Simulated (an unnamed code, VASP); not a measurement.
**In3Sb2As in VASP and in the unnamed code**

File INCAR:

```
SYSTEM = In3Sb2As
PREC     = Accurate       ! precision mode
ENCUT    = 600            ! plane-wave cutoff, eV
EDIFF    = 1E-7           ! SCF threshold, eV
ISMEAR   = 0              ! smearing method
SIGMA    = 0.2            ! smearing width, eV
LREAL    = .FALSE.        ! projectors in reciprocal space
LASPH    = .TRUE.         ! aspherical terms in the spheres
NELM     = 80             ! most SCF steps
ALGO     = Normal         ! electronic algorithm
ISIF     = 3              ! what is computed and relaxed
LWAVE    = .FALSE.        ! write WAVECAR
LCHARG   = .FALSE.        ! write CHGCAR
GGA      = PE             ! functional
IBRION   = 2              ! ionic algorithm
NSW      = 36             ! ionic steps
EDIFFG   = -0.08          ! ionic threshold
```

The input KPOINTS:

```
Automatic mesh
0
G
  3 3 3
  0 0 0
```

The input POSCAR:

```
In3Sb2As
1.0
    3.2612889600     -4.1094600300      0.0000000000
    3.2612889600      4.1094600300      0.0000000000
    0.0000000000      0.0000000000      6.6449108600
In Sb As
3 2 1
Direct
    0.1919743500      0.8080256500      0.4986533300
    0.8080256500      0.1919743500      0.4986533300
    0.0000000000      0.0000000000      0.7509199300
    0.0000000000      0.5000000000      0.1914516300
    0.5000000000      0.0000000000      0.1914516300
    0.5000000000      0.5000000000      0.8116167800
```

Input for the unnamed code:

```yaml
crystal:
  lattice:
    - [3.26128896, -4.10946003, 0.0]
    - [3.26128896, 4.10946003, 0.0]
    - [0.0, 0.0, 6.64491086]
  atoms:
    - { symbol: In, position: [0.19197435, 0.80802565, 0.49865333] }
    - { symbol: In, position: [0.80802565, 0.19197435, 0.49865333] }
    - { symbol: In, position: [0.0, 0.0, 0.75091993] }
    - { symbol: Sb, position: [0.0, 0.5, 0.19145163] }
    - { symbol: Sb, position: [0.5, 0.0, 0.19145163] }
    - { symbol: As, position: [0.5, 0.5, 0.81161678] }
basis:
  ecutwfc: 420
kpoints:
  mp_grid: { grid: [3, 3, 3] }
hamiltonian:
  xc: pbe
scf:
  occupations: { method: gaussian, width: 0.2 }
  lower_state_search: "off"
output:
  forces: true
  stress: true
  eigenvalues: true
relax:
  adjacent_minimum: "off"
  f_tol: 0.08
  max_steps: 16
  cell: { stress_tol: 0.8 }
```

Alike in both runs: task relaxation of cell and atoms; functional PBE; k mesh 3 × 3 × 3; occupations gaussian, width 0.2 eV; no spin polarisation.

|  | VASP | unnamed code |
| --- | --- | --- |
| version | VASP 6.6.1 | unnamed code |
| potentials or method | VASP PAW PBE potentials, release 64 (In_d, Sb, As) | scalar-relativistic, plane waves, PAW |
| plane-wave cutoff (eV) | 600 | 420 |
| valence electrons in the cell | 54 | 84 |

|  | VASP | unnamed code | unnamed code less VASP |
| --- | --- | --- | --- |
| gap on the k mesh at the Fermi level, each at its own relaxed structure (eV) | none | none | - |
| relaxed volume (Å³/atom) | 28.16 | 28.96 | +0.801 |
| relaxed length of the cell vector where the two differ most in proportion (Å) | 4.445 | 4.487 | +0.0420 |

A gap of «none» marks a metal or a gap that the smearing closes. VASP's potentials hold 54 valence electrons a cell and the unnamed code's 84, so a difference there can come from the potentials and not from the codes.

The k mesh is coarse, so the values compare programs but aren't converged. Neither program's run includes spin-orbit coupling.

Time and hardware:

|  | VASP | unnamed code |
| --- | --- | --- |
| wall time | not given | 160 s |
| run on | 1 core | 1 thread |
| processor | Intel Xeon Platinum 8488C (Sapphire Rapids) | Arm Neoverse V1 |
| launch command | `mpirun -np 1 vasp_std > vasp.out` | `dft run input.yaml --threads 1 --pin off --max-ram 2560MiB --backend cpu --events-out ev --progress --plain --runs-dir out` |

Each run was timed once on a shared host, so it is rough. The unnamed code's time covers its whole relaxation, of 17 steps. The unnamed code was a development build.
